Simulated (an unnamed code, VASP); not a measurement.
**Two plane-wave programs on Zn2CdN2**

INCAR

```
SYSTEM = Zn2CdN2
PREC     = Accurate       ! precision mode
ENCUT    = 600            ! plane-wave cutoff, eV
EDIFF    = 1E-7           ! SCF threshold, eV
ISMEAR   = 0              ! smearing method
SIGMA    = 0.1            ! smearing width, eV
LREAL    = .FALSE.        ! projectors in reciprocal space
LASPH    = .TRUE.         ! aspherical terms in the spheres
NELM     = 100            ! most SCF steps
ALGO     = Normal         ! electronic algorithm
ISIF     = 3              ! what is computed and relaxed
LWAVE    = .FALSE.        ! write WAVECAR
LCHARG   = .FALSE.        ! write CHGCAR
GGA      = PS             ! functional
IBRION   = 2              ! ionic algorithm
NSW      = 100            ! ionic steps
EDIFFG   = -0.005         ! ionic threshold
```

Contents of KPOINTS:

```
Automatic mesh
0
G
  12 12 6
  0 0 0
```

POSCAR

```
Zn2CdN2
1.0
    3.4684690724      0.0000000000      0.0000000000
   -1.7342345362      3.0037823289      0.0000000000
    0.0000000000      0.0000000000      6.1113010189
Zn Cd N
2 1 2
Direct
    0.6666666700      0.3333333300      0.1481300000
    0.3333333300      0.6666666700      0.8518700000
    0.0000000000      0.0000000000      0.5000000000
    0.6666666700      0.3333333300      0.7660630000
    0.3333333300      0.6666666700      0.2339370000
```

Input for the unnamed code:

```yaml
crystal:
  lattice:
    - [3.4684690724, 0.0, 0.0]
    - [-1.7342345362, 3.0037823289, 0.0]
    - [0.0, 0.0, 6.1113010189]
  atoms:
    - { symbol: Zn, position: [0.66666667, 0.33333333, 0.14813] }
    - { symbol: Zn, position: [0.33333333, 0.66666667, 0.85187] }
    - { symbol: Cd, position: [0.0, 0.0, 0.5] }
    - { symbol: "N", position: [0.66666667, 0.33333333, 0.766063] }
    - { symbol: "N", position: [0.33333333, 0.66666667, 0.233937] }
basis:
  ecutwfc: 420
kpoints:
  mp_grid: { grid: [12, 12, 6] }
hamiltonian:
  xc: pbesol
scf:
  occupations: { method: gaussian, width: 0.1 }
output:
  forces: true
  stress: true
  eigenvalues: true
  write_density: true
  write_potential: true
  elf: true
  volumetric_format: npy
relax:
  adjacent_minimum: "off"
  f_tol: 0.005
  max_steps: 80
  cell: { stress_tol: 0.05 }
```

Alike in both runs: task relaxation of cell and atoms; functional PBEsol; k mesh 12 × 12 × 6; occupations gaussian, width 0.1 eV; no spin polarisation.

```csv
,VASP,unnamed code
version,VASP 6.6.1,unnamed code
potentials or method,"VASP PAW PBE potentials, release 64 (Zn, Cd, N)","scalar-relativistic, plane waves, PAW"
plane-wave cutoff (eV),600,420
valence electrons in the cell,46,54
```

```tsv
	VASP	unnamed code	unnamed code less VASP
gap on the k mesh at the Fermi level, each at its own relaxed structure (eV)	none	none	-
relaxed volume (Å³/atom)	12.09	12.02	-0.072
relaxed length of the cell vector where the two differ most in proportion (Å)	3.421	3.414	-0.0070
```

VASP's potentials were made for PBE, not for PBEsol. A gap of «none» marks a metal or a gap that the smearing closes. VASP's potentials hold 46 valence electrons a cell and the unnamed code's 54, so a difference there can come from the potentials and not from the codes.

Cost of the runs:

|  | unnamed code | VASP |
| --- | --- | --- |
| wall time | 62 s | not given |
| run on | 2 threads | 1 core |
| processor | Arm Neoverse V1 | AMD EPYC 9R45 (Zen 5) |
| launch command | `dft run input.yaml --threads 2 --pin off --max-ram 5120MiB --backend cpu --events-out ev --progress --plain --runs-dir out` | `mpirun -np 1 vasp_std > vasp.out` |

Each run was timed once on a host shared with other jobs, which can slow it. The unnamed code's time covers its whole relaxation, of 9 steps. The unnamed code was a development build.
